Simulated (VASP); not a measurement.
Input of a VASP 6.6.1 run:

File INCAR:

```
PREC = Accurate
ENCUT = 400
EDIFF = 1E-6
ISMEAR = 0
SIGMA = 0.05
LREAL = F
LASPH = T
NELM = 120
ALGO = Normal
ISIF = 2
LWAVE = F
LCHARG = T
LDIPOL = T
IDIPOL = 3
DIPOL = 0.5 0.5 0.382
GGA = PE
IVDW = 12
LELF = T
LVHAR = T
LVACPOTAV = T
NBANDS = 26
GGA_COMPAT = F
NELMDL = -8
```

KPOINTS

```
Automatic mesh
0
Gamma
  6 6 1
```

Contents of POSCAR:

```
InAs
1.0
    4.3353547912      0.0000000000      0.0000000000
   -2.1676773956      3.7545273836      0.0000000000
    0.0000000000      0.0000000000     18.8390652132
In As
2 2
Direct
    0.3333333333      0.6666666667      0.2744049425
    0.6666666667      0.3333333333      0.5249233495
    0.6666666667      0.3333333333      0.2388653550
    0.3333333333      0.6666666667      0.4893837620
```

Potentials or basis: VASP PAW PBE potentials, release 64 (In_d, As).

Run with:

```bash
$ cat potpaw_PBE.64/In_d/POTCAR potpaw_PBE.64/As/POTCAR > POTCAR
$ mpirun -np 1 vasp_std > vasp.out
```

**Question.** Predict the dispersion energy per atom.

**Answer.** -0.174 eV.

**Question.** Estimate the largest force.

**Answer.** 0.232 eV/Å.

**Question.** What does it give for the band gap on the k mesh?

**Answer.** 0.04 eV.

Forces in eV/Å, atoms in the order of the input:
```
In   0.000  0.000  0.232
In   0.000  0.000 -0.111
As   0.000  0.000 -0.039
As   0.000  0.000 -0.082
```

Caveat: semilocal functionals underestimate gaps, and a narrow one can read as zero; spin-orbit coupling is left out, which moves the levels of the heavy elements.

Timing: the PBE+D3(BJ) single point behind this (4 atoms in its input) took 96 s on one MPI rank of Intel Xeon 8481C. The host was shared with other jobs.
